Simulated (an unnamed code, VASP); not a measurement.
# AlCd2: VASP beside the unnamed code

```xyz
6
Lattice="3.3289 0.0000 0.0000 -1.6644 2.8829 0.0000 0.0000 0.0000 13.5850" Properties=species:S:1:pos:R:3 pbc="T T T"
Al    0.0000    1.9219    3.3962
Al    1.6644    0.9610   10.1887
Cd    0.0000    1.9219    7.9888
Cd    1.6644    0.9610    1.1963
Cd    0.0000    1.9219   12.3887
Cd    1.6644    0.9610    5.5962
```

Alike in both runs: functional PBE; k mesh 6 × 6 × 2; occupations gaussian, width 0.1 eV; no spin polarisation.

The unnamed code relaxed the structure, and its values are those at the end. VASP's run is a single point on that final structure, the one shown.

```csv
,VASP,unnamed code
version,VASP 6.6.1,unnamed code
potentials or method,"VASP PAW PBE potentials, release 64 (Al, Cd)","scalar-relativistic, plane waves, PAW"
plane-wave cutoff (eV),520,420
valence electrons in the cell,54,86
```

|  | VASP | unnamed code | unnamed code less VASP |
| --- | --- | --- | --- |
| gap on the k mesh at the Fermi level (eV) | none | none | - |
| pressure (GPa) | 0.1 | 0.0 | -0.17 |
| rms of the force components (eV/Å) | 0.001 | 0.006 | +0.0048 |

A gap of «none» marks a metal or a gap that the smearing closes. The functional is the same, so the differences come from potentials, cutoffs and numerics. VASP's potentials hold 54 valence electrons a cell and the unnamed code's 86, so a difference there can come from the potentials and not from the codes.

The k mesh is coarse, so the values compare programs but aren't converged.

Cost of the runs:

|  | VASP | unnamed code |
| --- | --- | --- |
| wall time | not given | 51 s |
| run on | 1 core | 1 thread |
| processor | AMD EPYC 9R45 (Zen 5) | AMD EPYC 7R43 (Zen 3) |
| launch command | `mpirun -np 1 vasp_std > vasp.out` | `dft run input.yaml --threads 1 --pin off --max-ram 2560MiB --backend cpu --events-out ev --progress --plain --runs-dir out` |

Each run was timed once on a shared host, so it is rough. The unnamed code's time covers its whole relaxation, of 7 steps. The unnamed code was a development build. These times show the scale of the cost.
